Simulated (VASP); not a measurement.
# Si in VASP: single point with PBE

Aim: the single point of Si with PBE.

Everything below comes from runs of VASP 6.6.1. Logs are shortened: lines on timing, memory, paths and dates and some standing lists are left out, and cuts for length are marked.

## Step 1: The cell of the first run

The cell holds a slab with vacuum, 1 atom: a = 3.651 Å, b = 3.651 Å, c = 30.655 Å, α = 90.00°, β = 90.00°, γ = 120.00°.

## Step 2: Single point, PBE, collinear spin

The input, INCAR:

```
  PREC = Accurate
  ENCUT = 400
  EDIFF = 1E-6
  ISMEAR = 0
  SIGMA = 0.1
  LREAL = False
  LASPH = True
  NELM = 200
  ALGO = Normal
  ISIF = 2
  LWAVE = False
  LCHARG = False
  ISPIN = 2
  MAGMOM = 2
  LORBIT = 11
  LDIPOL = True
  IDIPOL = 3
  DIPOL = 0.5 0.5 0.723
  GGA = PE
  NBANDS = 12
  GGA_COMPAT = False
  NELMDL = -8
```

The input, KPOINTS:

```
regular mesh
0
Gamma
  9 9 1
```

The input, POSCAR:

```
Si
1.0
    3.6514992400      0.0000000000      0.0000000000
   -1.8257496200      3.1622911000      0.0000000000
    0.0000000000      0.0000000000     30.6548001707
Si
1
Direct
    0.0000000006      1.0000000006      0.7227781187
```

Potentials or basis: VASP PAW PBE potentials, release 64 (Si).

Started as:

```bash
> cat potpaw_PBE.64/Si/POTCAR > POTCAR
> mpirun -np 1 vasp_std > vasp.out
```

OUTCAR:

```text
PREC = Accurate
   ENCUT = 400
   EDIFF = 1E-6
   ISMEAR = 0
   LREAL = False
   LASPH = True
   NELM = 200
   ISIF = 2
   ISPIN = 2
   LORBIT = 11
   GGA = PE
   NELMDL = -8

 ion  position               nearest neighbor table
   1  0.000  0.000  0.723-

  LATTYP: Found a hexagonal cell.
 ALAT       =     3.6514992400
 C/A-ratio  =     8.3951270850

  Lattice vectors:

 A1 = (   3.6514992400,   0.0000000000,   0.0000000000)
 A2 = (  -1.8257496200,   3.1622911000,   0.0000000000)
 A3 = (   0.0000000000,   0.0000000000,  30.6548001707)

Analysis of symmetry for initial positions (statically):
=====================================================================
 Subroutine PRICEL returns:
 Original cell was already a primitive cell.

 Routine SETGRP: Setting up the symmetry group for a
 hexagonal supercell.

 Subroutine GETGRP returns: Found 24 space group operations
 (whereof 12 operations were pure point group operations)
 out of a pool of 24 trial point group operations.

The static configuration has the point symmetry C_6v.
 The point group associated with its full space group is D_6h.

Analysis of symmetry for dynamics (positions and initial velocities):
=====================================================================
 Subroutine PRICEL returns:
 Original cell was already a primitive cell.

 Routine SETGRP: Setting up the symmetry group for a
 hexagonal supercell.

 Subroutine GETGRP returns: Found 24 space group operations
 (whereof 12 operations were pure point group operations)
 out of a pool of 24 trial point group operations.

The dynamic configuration has the point symmetry C_6v.
 The point group associated with its full space group is D_6h.

Analysis of structural, dynamic, and magnetic symmetry:
=====================================================================
 Subroutine PRICEL returns:
 Original cell was already a primitive cell.

 Routine SETGRP: Setting up the symmetry group for a
 hexagonal supercell.

 Subroutine GETGRP returns: Found 24 space group operations
 (whereof 12 operations were pure point group operations)
 out of a pool of 24 trial point group operations.

The overall configuration has the point symmetry C_6v.
 The point group associated with its full space group is D_6h.

 Subroutine INISYM returns: Found 24 space group operations
 (whereof 12 operations are pure point group operations),
 and found     1 'primitive' translations

----------------------------------------------------------------------------------------

                                     Primitive cell

  volume of cell :     353.9742

  direct lattice vectors                    reciprocal lattice vectors
     3.651499240  0.000000000  0.000000000     0.273860115  0.158113211  0.000000000
[... 125 lines left out ...]

 val. band max:       -3.9461495403   @ k =   0.2222   0.1111   0.0000
 cond. band min:      -3.8756015083   @ k =   0.3333   0.0000   0.0000
 fundamental gap:      0.0705480319
 Fermi energy:        -3.9405685133

 spin component 1

 k-point     1 :       0.0000    0.0000    0.0000
  band No.  band energies     occupation
      1     -11.7881      1.00000
      2      -4.9704      1.00000
      3      -0.5531      0.00000
      4      -0.5531      0.00000
      5      -0.2523      0.00000
      6       0.4594      0.00000
      7       0.6762      0.00000
      8       1.0547      0.00000
      9       1.2158      0.00000
     10       1.9499      0.00000
     11       2.1196      0.00000
     12       3.1998      0.00000
[... 151 lines left out ...]
 k-point    12 :       0.3333    0.3333    0.0000
  band No.  band energies     occupation
      1      -9.7409      1.00000
      2      -4.8522      1.00000
      3      -4.8522      1.00000
      4      -3.0258      0.00000
      5       2.2640      0.00000
      6       2.2640      0.00000
      7       4.1621      0.00000
      8       4.8455      0.00000
      9       4.8455      0.00000
     10       5.2965      0.00000
     11       5.6603      0.00000
     12       5.6603      0.00000
 Fermi energy:        -3.9405685133

 spin component 2

 k-point     1 :       0.0000    0.0000    0.0000
  band No.  band energies     occupation
      1     -11.6119      1.00000
      2      -4.6814      1.00000
      3      -0.4069      0.00000
      4      -0.4069      0.00000
      5      -0.1553      0.00000
      6       0.5162      0.00000
      7       0.6936      0.00000
      8       1.0866      0.00000
      9       1.2365      0.00000
     10       1.9847      0.00000
     11       2.1565      0.00000
     12       3.2367      0.00000
[... 151 lines left out ...]
 k-point    12 :       0.3333    0.3333    0.0000
  band No.  band energies     occupation
      1      -9.5313      1.00000
      2      -4.7295      1.00000
      3      -4.7295      1.00000
      4      -2.6750      0.00000
      5       2.4440      0.00000
      6       2.4440      0.00000
      7       4.3333      0.00000
      8       4.9232      0.00000
      9       4.9232      0.00000
     10       5.3758      0.00000
     11       5.6955      0.00000
     12       5.6955      0.00000

------------------------ aborting loop because EDIFF is reached ----------------------------------------

 vacuum level on the upper side and lower side of the slab       (xc-potential included)        -0.071        -0.071

  FORCE on cell =-STRESS in cart. coord.  units (eV):
  Direction    XX          YY          ZZ          XY          YZ          ZX
  --------------------------------------------------------------------------------------
  -------------------------------------------------------------------------------------
  Total       -3.3600177     -3.3600177     -0.0000513      0.0000000     -0.0000000      0.0000000
  in kB      -15.2082976    -15.2082976     -0.0002324      0.0000000     -0.0000000      0.0000000
  external PRESSURE =     -10.1389426 kB  Pullay stress =       0.0000000 kB

 VOLUME and BASIS-vectors are now :
 -----------------------------------------------------------------------------
  energy-cutoff  :      400.00
  volume of cell :      353.97
      direct lattice vectors                 reciprocal lattice vectors
     3.651499240  0.000000000  0.000000000     0.273860115  0.158113211  0.000000000
    -1.825749620  3.162291100  0.000000000     0.000000000  0.316226422  0.000000000
     0.000000000  0.000000000 30.654800171     0.000000000  0.000000000  0.032621319

 POSITION                                       TOTAL-FORCE (eV/Angst)
 -----------------------------------------------------------------------------------
      0.00000      0.00000     22.15662         0.000000     -0.000000     -0.000000
 -----------------------------------------------------------------------------------
    total drift:                               -0.000000     -0.000000     -0.000003

  FREE ENERGIE OF THE ION-ELECTRON SYSTEM (eV)
  ---------------------------------------------------
  free  energy   TOTEN  =        -2.4530489469 eV

  energy  without entropy=       -2.4452562404  energy(sigma->0) =       -2.44915259

 vacuum level on the upper side and lower side of the slab         0.612         0.612

 total charge

# of ion       s       p       d       tot
------------------------------------------
    1        0.951   0.492   0.000   1.443

 magnetization (x)

# of ion       s       p       d       tot
------------------------------------------
    1        0.005   0.063   0.000   0.069
```

It took 4.8 min on 1 thread of Intel Xeon 8481C, shared host; peak memory 0.42 GiB.

What came out:

| Item | Value |
| --- | --- |
| Free energy | -2.4530 eV |
| Net moment | 0.24 μB per cell |
| Site moments | Si +0.07 μB |
| Valence electrons inside the program's atomic spheres | Si 1.44 |

Caveat: a moment this small can come from the mesh or the smearing.
